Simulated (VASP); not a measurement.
# InAs (F-43m) in VASP: further runs

InAs is run at these levels: PBE; tasks: single point.

All numbers are computed with VASP 6.6.1; they aren't measurements. Logs are shortened: lines on timing, memory, paths and dates and some standing lists are left out, and cuts for length are marked.

### Step 1. The cell of the first run

Symmetry: F-43m, No. 216, cubic system. Conventional cell: a = 6.187 Å, b = 6.187 Å, c = 6.187 Å, α = 90.00°, β = 90.00°, γ = 90.00°. Within 3.5 Å of In (site symmetry -43m) lie 4 As at 2.68 Å. Within 3.5 Å of As (site symmetry -43m) lie 4 In at 2.68 Å.

### Step 2. Single point, PBE

INCAR reads:

```
PREC     = Accurate       # precision mode
ENCUT    = 500            # plane-wave cutoff, eV
EDIFF    = 1E-6           # SCF threshold, eV
ISMEAR   = 0              # smearing method
SIGMA    = 0.1            # smearing width, eV
LREAL    = False          # projectors in reciprocal space
LASPH    = True           # aspherical terms in the spheres
NELM     = 120            # most SCF steps
ALGO     = Normal         # electronic algorithm
ISIF     = 2              # what is computed and relaxed
LWAVE    = False          # write WAVECAR
LCHARG   = False          # write CHGCAR
GGA      = PE             # functional
NBANDS   = 16             # bands
GGA_COMPAT= False
```

KPOINTS reads:

```
regular mesh
0
Gamma
  12 12 12
```

POSCAR reads:

```
InAs
1.0
    0.0000000000      3.0932651203      3.0932651203
    3.0932651203      0.0000000000      3.0932651203
    3.0932651203      3.0932651203      0.0000000000
In As
1 1
Direct
    0.0000000000      0.0000000000      0.0000000000
    0.2500000000      0.2500000000      0.2500000000
```

Potentials or basis: VASP PAW PBE potentials, release 64 (In_d, As).

Started as:

```sh
cat potpaw_PBE.64/In_d/POTCAR potpaw_PBE.64/As/POTCAR > POTCAR
mpirun -np 1 vasp_std > vasp.out
```

OUTCAR:

```text
PREC = Accurate
   ENCUT = 500
   EDIFF = 1E-6
   ISMEAR = 0
   LREAL = False
   LASPH = True
   NELM = 120
   ISIF = 2
   GGA = PE

 ion  position               nearest neighbor table
   1  0.000  0.000  0.000-   2 2.68   2 2.68   2 2.68   2 2.68
   2  0.250  0.250  0.250-   1 2.68   1 2.68   1 2.68   1 2.68

  LATTYP: Found a face centered cubic cell.
 ALAT       =     6.1865302406

  Lattice vectors:

 A1 = (   0.0000000000,   3.0932651203,   3.0932651203)
 A2 = (   3.0932651203,   0.0000000000,   3.0932651203)
 A3 = (   3.0932651203,   3.0932651203,   0.0000000000)

Analysis of symmetry for initial positions (statically):
=====================================================================
 Subroutine PRICEL returns:
 Original cell was already a primitive cell.

 Routine SETGRP: Setting up the symmetry group for a
 face centered cubic supercell.

 Subroutine GETGRP returns: Found 24 space group operations
 (whereof 24 operations were pure point group operations)
 out of a pool of 48 trial point group operations.

The static configuration has the point symmetry T_d .

Analysis of symmetry for dynamics (positions and initial velocities):
=====================================================================
 Subroutine PRICEL returns:
 Original cell was already a primitive cell.

 Routine SETGRP: Setting up the symmetry group for a
 face centered cubic supercell.

 Subroutine GETGRP returns: Found 24 space group operations
 (whereof 24 operations were pure point group operations)
 out of a pool of 48 trial point group operations.

The dynamic configuration has the point symmetry T_d .

 Subroutine INISYM returns: Found 24 space group operations
 (whereof 24 operations are pure point group operations),
 and found     1 'primitive' translations

----------------------------------------------------------------------------------------

                                     Primitive cell

  volume of cell :      59.1945

  direct lattice vectors                    reciprocal lattice vectors
     0.000000000  3.093265120  3.093265120    -0.161641495  0.161641495  0.161641495
     3.093265120  0.000000000  3.093265120     0.161641495 -0.161641495  0.161641495
     3.093265120  3.093265120  0.000000000     0.161641495  0.161641495 -0.161641495

  length of vectors
     4.374537485  4.374537485  4.374537485     0.279971283  0.279971283  0.279971283

  position of ions in fractional coordinates (direct lattice)
     0.000000000  0.000000000  0.000000000
     0.250000000  0.250000000  0.250000000

  ion indices of the primitive-cell ions
   primitive index   ion index
                 1           1
                 2           2

----------------------------------------------------------------------------------------

 KPOINTS: regular mesh

Automatic generation of k-mesh.
 Grid dimensions read from file:
 generate k-points for:   12   12   12

 Generating k-lattice:

  Cartesian coordinates                     Fractional coordinates (reciprocal lattice)
    -0.013470125  0.013470125  0.013470125     0.083333333  0.000000000  0.000000000
     0.013470125 -0.013470125  0.013470125     0.000000000  0.083333333  0.000000000
     0.013470125  0.013470125 -0.013470125     0.000000000  0.000000000  0.083333333

  Length of vectors
     0.023330940  0.023330940  0.023330940

  Shift w.r.t. Gamma in fractional coordinates (k-lattice)
     0.000000000  0.000000000  0.000000000

 Subroutine IBZKPT returns following result:
 ===========================================

 Found     72 irreducible k-points:

 Following reciprocal coordinates:
            Coordinates               Weight
  0.000000  0.000000  0.000000      1.000000
  0.083333  0.000000  0.000000      8.000000
  0.166667  0.000000  0.000000      8.000000
  0.250000  0.000000  0.000000      8.000000
  0.333333  0.000000  0.000000      8.000000
  0.416667  0.000000  0.000000      8.000000
[... 16 lines left out ...]
  0.500000  0.166667  0.000000     24.000000
 -0.416667  0.166667  0.000000     24.000000
 [... further k-points ...]
   k-points           NKPTS =     72   k-points in BZ     NKDIM =     72   number of bands    NBANDS=     16
   number of dos      NEDOS =    301   number of ions     NIONS =      2
   total plane-waves  NPLWV =  32768
   dimension x,y,z NGX =    32 NGY =   32 NGZ =   32
   dimension x,y,z NGXF=    64 NGYF=   64 NGZF=   64
   ions per type =               1   1
   NGX,Y,Z   is equivalent  to a cutoff of  12.16, 12.16, 12.16 a.u.
   NGXF,Y,Z  is equivalent  to a cutoff of  24.32, 24.32, 24.32 a.u.
 SYSTEM =  unknown system
   PREC   = accura    normal or accurate (medium, high low for compatibility)
   ISTART =      0    job   : 0-new  1-cont  2-samecut
   ICHARG =      2    charge: 1-file 2-atom 10-const
   ISPIN  =      1    spin polarized calculation?
   LNONCOLLINEAR =      F non collinear calculations
   LSORBIT =      F    spin-orbit coupling
   LASPH  =      T    aspherical Exc in radial PAW
   ENCUT  =  500.0 eV  36.75 Ry    6.06 a.u.   7.98  7.98  7.98*2*pi/ulx,y,z
   NELM   =    120;   NELMIN=  2; NELMDL= -5     # of ELM steps
   EDIFF  = 0.1E-05   stopping-criterion for ELM
   LREAL  =      F    real-space projection
   EDIFFG = 0.1E-04   stopping-criterion for IOM
   NSW    =      0    number of steps for IOM
   IBRION =     -1    ionic relax: 0-MD 1-quasi-New 2-CG
   NFREE  =      0    steps in history (QN), initial steepest desc. (CG)
   ISIF   =      2    stress and relaxation
   ISYM   =      2    0-nonsym 1-usesym 2-fastsym
   POTIM  = 0.5000    time-step for ionic-motion
   TEBEG  =    0.0;   TEEND  =   0.0 temperature during run
   PSTRESS=    0.0 pullay stress
   NELECT =      18.0000    total number of electrons
   NUPDOWN=      -1.0000    fix difference up-down
   EMIN   =  10.00;   EMAX   =-10.00  energy-range for DOS
   EFERMI =   0.00;   METHOD = LEGACY
   ISMEAR =     0;   SIGMA  =   0.10  broadening in eV -4-tet -1-fermi 0-gaus
   EFERMI_NEDOS =   21; number of points for ismear=-14 and -15
   IALGO  =     38    algorithm
   IMIX   =      4    mixing-type and parameters
     AMIX     =   0.40;   BMIX     =  1.00
     AMIX_MAG =   1.60;   BMIX_MAG =  1.00
  volume/ion in A,a.u.               =      29.60       199.73
  Fermi-wavevector in a.u.,A,eV,Ry     =   1.100876  2.080355 16.489290  1.211929
  Thomas-Fermi vector in A             =   2.237295
   LORBIT       =      0    0 simple, 1 ext, 2 COOP (PROOUT), +10 PAW based schemes
   GGA     = PE    functional components
   LHFCALC =     F    Hartree Fock is set to
   AEXX    =    0.0000 exact exchange contribution
   IVDW    =     0    specifies the selected vdW correction
   LEPSILON=     F    determine dielectric tensor
   LRPA    =     F    only Hartree local field effects (RPA)
 non-spin polarized calculation
 Gauss-broadening in eV      SIGMA  =   0.10
  energy-cutoff  :      500.00
  volume of cell :       59.19
 maximum number of plane-waves:      1524
   NGX = 15   NGY = 15   NGZ = 15

 number of electron      18.0000010 magnetization

 Free energy of the ion-electron system (eV)
  ---------------------------------------------------
  ext. energy  EPLUGINS =         0.00000000
  ---------------------------------------------------
  free energy    TOTEN  =        -7.71979785 eV

  energy without entropy =       -7.71963937  energy(sigma->0) =       -7.71971861

 E-fermi :   3.9055     XC(G=0):  -8.7966

 val. band max:        3.8403166923   @ k =   0.0000   0.0000   0.0000
 cond. band min:       4.4651799055   @ k =   0.0833   0.0000   0.0000
 fundamental gap:      0.6248632132
 Fermi energy:         3.9054784247

 k-point     1 :       0.0000    0.0000    0.0000
  band No.  band energies     occupation
      1     -10.4263      2.00000
      2     -10.4263      2.00000
      3     -10.4263      2.00000
      4     -10.3265      2.00000
      5     -10.3265      2.00000
      6      -7.6011      2.00000
[... 8 lines left out ...]
     15      13.3457      0.00000
     16      13.3457      0.00000

 k-point     2 :       0.0833    0.0000    0.0000
  band No.  band energies     occupation
      1     -10.4330      2.00000
      2     -10.4242      2.00000
      3     -10.4242      2.00000
      4     -10.3266      2.00000
      5     -10.3266      2.00000
      6      -7.5373      2.00000
[... 8 lines left out ...]
     15      12.8257      0.00000
     16      12.8257      0.00000

 k-point     3 :       0.1667    0.0000    0.0000
  band No.  band energies     occupation
      1     -10.4510      2.00000
      2     -10.4187      2.00000
      3     -10.4187      2.00000
      4     -10.3265      2.00000
      5     -10.3265      2.00000
      6      -7.3529      2.00000
[... 8 lines left out ...]
     15      12.3495      0.00000
     16      12.3495      0.00000

 k-point     4 :       0.2500    0.0000    0.0000
  band No.  band energies     occupation
      1     -10.4746      2.00000
      2     -10.4119      2.00000
      3     -10.4119      2.00000
      4     -10.3255      2.00000
      5     -10.3255      2.00000
      6      -7.0717      2.00000
[... 8 lines left out ...]
     15      12.3046      0.00000
     16      12.3046      0.00000
[... 324 lines left out ...]
 k-point    22 :       0.4167    0.1667    0.0000
  band No.  band energies     occupation
      1     -10.5188      2.00000
      2     -10.3970      2.00000
      3     -10.3924      2.00000
      4     -10.3332      2.00000
      5     -10.3174      2.00000
      6      -6.4652      2.00000
[... 8 lines left out ...]
     15      13.7192      0.00000
     16      14.3803      0.00000

 k-point    23 :       0.5000    0.1667    0.0000
  band No.  band energies     occupation
      1     -10.5269      2.00000
      2     -10.3961      2.00000
      3     -10.3909      2.00000
      4     -10.3294      2.00000
      5     -10.3183      2.00000
      6      -6.2382      2.00000
[... 8 lines left out ...]
     15      13.9772      0.00000
     16      14.4431      0.00000

 k-point    24 :      -0.4167    0.1667    0.0000
  band No.  band energies     occupation
      1     -10.5266      2.00000
      2     -10.3965      2.00000
      3     -10.3921      2.00000
      4     -10.3257      2.00000
      5     -10.3215      2.00000
      6      -6.2034      2.00000
[... 8 lines left out ...]
     15      13.3377      0.00000
     16      13.7580      0.00000

 [... further k-points ...]

------------------------ aborting loop because EDIFF is reached ----------------------------------------

  FORCE on cell =-STRESS in cart. coord.  units (eV):
  Direction    XX          YY          ZZ          XY          YZ          ZX
  --------------------------------------------------------------------------------------
  -------------------------------------------------------------------------------------
  Total        0.0157159      0.0157159      0.0157159      0.0000000      0.0000000     -0.0000000
  in kB        0.4253719      0.4253719      0.4253719      0.0000000      0.0000000     -0.0000000
  external PRESSURE =       0.4253719 kB  Pullay stress =       0.0000000 kB

 VOLUME and BASIS-vectors are now :
 -----------------------------------------------------------------------------
  energy-cutoff  :      500.00
  volume of cell :       59.19
      direct lattice vectors                 reciprocal lattice vectors
     0.000000000  3.093265120  3.093265120    -0.161641495  0.161641495  0.161641495
     3.093265120  0.000000000  3.093265120     0.161641495 -0.161641495  0.161641495
     3.093265120  3.093265120  0.000000000     0.161641495  0.161641495 -0.161641495

 POSITION                                       TOTAL-FORCE (eV/Angst)
 -----------------------------------------------------------------------------------
      0.00000      0.00000      0.00000         0.000000      0.000000      0.000000
      1.54663      1.54663      1.54663        -0.000000     -0.000000     -0.000000
 -----------------------------------------------------------------------------------
    total drift:                               -0.000000     -0.000000      0.000000

  FREE ENERGIE OF THE ION-ELECTRON SYSTEM (eV)
  ---------------------------------------------------
  free  energy   TOTEN  =        -7.7197978543 eV

  energy  without entropy=       -7.7196393677  energy(sigma->0) =       -7.71971861
```

Run time: 87 s. Hardware: 1 thread of Intel Xeon 8481C, shared host; peak memory 0.22 GiB.

What came out:

```yaml
Free_energy: -7.7198 eV
Pressure: 0.0 GPa
Band_gap_on_the_k_mesh: zero (filled and empty bands touch)
```

Caveat: semilocal functionals underestimate gaps, and a narrow one can read as zero; spin-orbit coupling is left out, which moves the levels of the heavy elements.

### Step 3. Single point, PBE

INCAR reads:

```
SYSTEM = InAs
PREC = Accurate ; ENCUT = 500
EDIFF = 1E-6 ; ISMEAR = 0
SIGMA = 0.1 ; LREAL = .FALSE.
LASPH = .TRUE. ; NELM = 120
ALGO = Normal ; ISIF = 2
LWAVE = .FALSE. ; LCHARG = .FALSE.
GGA = PE ; NBANDS = 16
GGA_COMPAT = .FALSE.
```

KPOINTS reads:

```
Automatic mesh
0
G
  12 12 12
  0 0 0
```

POSCAR is that of step 2.

Potentials or basis: VASP PAW PBE potentials, release 64 (In_d, As).

Started as:

```sh
cat potpaw_PBE.64/In_d/POTCAR potpaw_PBE.64/As/POTCAR > POTCAR
mpirun -np 1 vasp_std > vasp.out
```

It took 46 s on 1 thread of Intel Xeon (Emerald Rapids), shared host; peak memory 0.22 GiB.

Results (log left out):

```
Free energy            : -7.7198 eV
Pressure               : 0.0 GPa
Band gap on the k mesh : zero (filled and empty bands touch)
```

Levels at points of the mesh, in eV from the Fermi level:
| k point | band 5 | band 6 | band 7 | band 8 | band 9 | band 10 | band 11 | band 12 | band 13 | band 14 |
| --- | --- | --- | --- | --- | --- | --- | --- | --- | --- | --- |
| (0.00, 0.00, 0.00) | -14.23 | -11.51 | -0.61 | -0.07 | -0.07 | -0.07 | 3.81 | 3.81 | 3.81 | 7.21 |
| (0.50, 0.00, 0.00) | -14.23 | -10.24 | -5.50 | -0.96 | -0.96 | 0.75 | 4.57 | 4.57 | 6.69 | 8.63 |
| (0.50, 0.50, 0.00) | -14.21 | -9.77 | -5.62 | -2.17 | -2.17 | 1.59 | 1.98 | 8.69 | 8.73 | 8.73 |

Caveat: semilocal functionals underestimate gaps, and a narrow one can read as zero; spin-orbit coupling is left out, which moves the levels of the heavy elements.

The gap in the log of VASP goes by the Fermi energy; the results here count the filled bands.